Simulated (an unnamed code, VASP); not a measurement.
One calculation of SnS4, two programs

```
Sn S
1.0
     5.11369    0.00000    0.00000
     0.00000    5.11369    0.00000
     0.00000    0.00000    5.11369
Sn S
1 4
Direct
  0.00000 0.00000 0.00000
  0.25000 0.25000 0.25000
  0.75000 0.75000 0.25000
  0.25000 0.75000 0.75000
  0.75000 0.25000 0.75000
```

Change from the starting cell: species swapped into the SnI4 type (P-43m, No. 215).

Alike in both runs: task relaxation of cell and atoms; functional PBE; k mesh 4 × 4 × 4; occupations gaussian, width 0.1 eV; no spin polarisation.

```csv
,VASP,unnamed code
version,VASP 6.6.1,unnamed code
potentials or method,"VASP PAW PBE potentials, release 64 (Sn_d, S), cutoff 600 eV","scalar-relativistic, plane waves, PAW"
valence electrons in the cell,38,38
```

```csv
,VASP,unnamed code,unnamed code less VASP
"gap on the k mesh at the Fermi level, each at its own relaxed structure (eV)",none,none,-
relaxed volume (Å³/atom),22.48,22.66,+0.180
relaxed cell length with the largest relative difference (Å),4.826,4.839,+0.0129
```

A gap of «none» marks a metal or a gap that the smearing closes.

Noted on VASP's run: the volume moved by over 15 %.

How long it took:

|  | VASP | unnamed code |
| --- | --- | --- |
| wall time | not given | 19 s |
| run on | 1 core | 1 thread |
| processor | AMD EPYC 9R45 (Zen 5) | Arm Neoverse V2 |
| launch command | `mpirun -np 1 vasp_std > vasp.out` | `dft run input.yaml --threads 1 --pin off --max-ram 2560MiB --backend cpu --events-out ev --progress --plain --runs-dir out` |

Each time is that of a single run on a host shared with other jobs, which can slow it. The unnamed code's time covers its whole relaxation, of 7 steps. The unnamed code was a development build. These times show the scale of the cost.
